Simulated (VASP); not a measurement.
A run of VASP 6.6.1 is set up as follows.

Contents of INCAR:

```
PREC     = Accurate       # precision mode
ENCUT    = 500            # plane-wave cutoff, eV
EDIFF    = 1E-6           # SCF threshold, eV
ISMEAR   = 0              # smearing method
SIGMA    = 0.1            # smearing width, eV
LREAL    = F              # projectors in reciprocal space
LASPH    = T              # aspherical terms in the spheres
NELM     = 120            # most SCF steps
ALGO     = Normal         # electronic algorithm
ISIF     = 2              # what is computed and relaxed
LWAVE    = F              # write WAVECAR
LCHARG   = F              # write CHGCAR
NBANDS   = 19             # bands
GGA_COMPAT= F
```

The input KPOINTS:

```
Automatic mesh
0
Gamma
  9 9 4
```

File POSCAR:

```
Ti
1.0
    2.9000000000      0.0000000000      0.0000000000
   -1.4500000000      2.5114737000      0.0000000000
    0.0000000000      0.0000000000      4.6000000000
Ti
2
Direct
    0.3333333000      0.6666667000      0.2500000000
    0.6666667000      0.3333333000      0.7500000000
```

Potentials or basis: VASP PAW LDA potentials, release 64 (Ti_sv).

Launch:

```bash
$ cat potpaw_LDA.64/Ti_sv/POTCAR > POTCAR
$ mpirun -np 1 vasp_std > vasp.out
```

**Question.** Predict the band gap on the k mesh.

**Answer.** Zero (bands 12 and 13 overlap by 0.93 eV).

**Question.** Predict the pressure.

**Answer.** -4.9 GPa.

Stress tensor (GPa, compression positive):
```
-4.51  0.00  0.00
 0.00 -4.51  0.00
 0.00  0.00 -5.57
```

Caveat: the cell stands under tension.

The LDA single point behind this (2 atoms in its input) needed 31 s (wall time) on one MPI rank of Intel Xeon (Emerald Rapids). The host was shared with other jobs, which can slow a run.
